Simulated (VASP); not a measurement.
# ZrB2: single point with PBE

Crystal: ZrB2.

```xyz
3
Lattice="3.1700 0.0000 0.0000 -1.5850 2.7453 0.0000 0.0000 0.0000 3.5094" Properties=species:S:1:pos:R:3 pbc="T T T"
Zr    0.0000    0.0000    0.0000
B     0.0000    1.8302    1.7547
B     1.5850    0.9151    1.7547
```

```
Program                : VASP 6.6.1
Task                   : single point
Functional             : PBE
Potentials or basis    : VASP PAW PBE potentials, release 64 (Zr_sv, B)
Cutoff                 : 500 eV
k mesh                 : 13 × 13 × 10
Occupations            : methfessel-paxton, width 0.1 eV
Spin                   : no spin polarisation
Dipole correction      : no
Further INCAR settings : ALGO = Normal; EDIFF = 1e-06; NBANDS = 16
```

The pressure is 2.5 GPa and the band gap on the k mesh is zero (bands 9 and 10 overlap by 0.94 eV).

Stress tensor (GPa, compression positive):
```
1.44 0.00 0.00
0.00 1.44 0.00
0.00 0.00 4.61
```

Levels at points of the mesh, in eV from the Fermi level:
| k point | band 7 | band 8 | band 9 | band 10 | band 11 | band 12 |
| --- | --- | --- | --- | --- | --- | --- |
| (0.00, 0.00, 0.00) | -2.83 | -2.72 | -2.43 | 3.29 | 3.29 | 4.13 |
| (0.00, 0.00, 0.50) | -1.13 | -1.13 | 0.13 | 0.13 | 0.65 | 0.65 |

Run time: 28 s on 1 thread of Intel Xeon 8481C (shared host), peak memory 0.18 GiB.
